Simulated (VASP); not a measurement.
LiW3N3:

```
Li W N
1.0
     4.08524    0.07594    0.01653
     0.07594    4.09641    0.00840
     0.01653    0.00840    4.00562
Li W N
1 3 3
Direct
  0.94823 0.92925 0.00102
  0.02068 0.52530 0.51700
  0.55736 0.04205 0.50489
  0.48092 0.47095 0.97017
  0.49806 0.98231 0.00938
  0.97123 0.48460 0.03085
  0.02351 0.06554 0.46668
```

```yaml
Program: VASP 6.6.1
Task: relaxation of cell and atoms
Functional: PBE
Potentials_or_basis: VASP PAW PBE potentials, release 64 (Li_sv, W_sv, N)
Cutoff: 600 eV
k_mesh: 6 × 6 × 6
Occupations: gaussian, width 0.2 eV
Spin: no spin polarisation
```

At the start: pressure 43.7 GPa; volume 9.57 Å³/atom.

Question: How do energy, volume and symmetry change on relaxing?

Answer: Over 21 steps the energy falls by 383.8 meV/atom and the volume is 10.41 Å³/atom (+8.8 %); space group P1 (No. 1, to 0.1 Å) before, Pm-3m (No. 221, to 0.1 Å).

Step by step:
| step | energy change (eV) | largest force (eV/Å) | pressure (GPa) | volume (Å³) |
| --- | --- | --- | --- | --- |
| 1 | 0.0000 | 4.7805 | 43.74 | 67.01 |
| 2 | 2.0194 | 1.2479 | -46.10 | 95.61 |
| 3 | -1.5931 | 1.9676 | -11.34 | 76.49 |
| 4 | -1.6108 | 2.0510 | -8.01 | 75.63 |
| 5 | -1.6118 | 2.0843 | -6.77 | 75.32 |
| 6 | -2.2281 | 1.3494 | -0.46 | 73.37 |
| 7 | -2.3543 | 1.2623 | 6.00 | 71.98 |
| 8 | -2.5884 | 0.8077 | -4.97 | 74.14 |
| 9 | -2.5917 | 0.7838 | -3.95 | 73.91 |
| 10 | -2.6446 | 0.4152 | 4.31 | 72.00 |
| 11 | -2.6488 | 0.4705 | 2.45 | 72.39 |
| 12 | -2.6733 | 0.2356 | -0.71 | 73.07 |
| 13 | -2.6735 | 0.2290 | -0.47 | 73.01 |
| 14 | -2.6814 | 0.1295 | 0.09 | 72.88 |
| 15 | -2.6833 | 0.1319 | 0.56 | 72.77 |
| 16 | -2.6852 | 0.1145 | -0.80 | 73.07 |
| 17 | -2.6854 | 0.1163 | -0.54 | 73.01 |
| 18 | -2.6865 | 0.0391 | 0.35 | 72.81 |
| 19 | -2.6865 | 0.0434 | 0.30 | 72.82 |
| 20 | -2.6869 | 0.0276 | -0.15 | 72.92 |
| 21 | -2.6869 | 0.0229 | -0.04 | 72.89 |

Final structure:
```
Li W N
1.0
     4.17711   -0.00065    0.00066
    -0.00172    4.17718    0.00047
    -0.00079   -0.00085    4.17766
Li W N
1 3 3
Direct
  0.00011 0.00006 0.00002
  0.00041 0.49994 0.50001
  0.49994 0.00057 0.49992
  0.49987 0.49959 0.00016
  0.49995 0.99977 0.99990
  0.99987 0.50004 0.00002
  0.99984 0.00004 0.49998
```

Caveat: the cutoff is under 1.25 times the usual one of these potentials, so pressure, stress and relaxed cells hold a basis-set (Pulay) error.

Timing: the PBE cell relaxation behind this (7 atoms in its input) took 1.8 h (wall time) on one MPI rank of Intel Xeon 8259CL. The command was `mpirun -np 1 vasp_std > vasp.out`. The host was shared with other jobs.
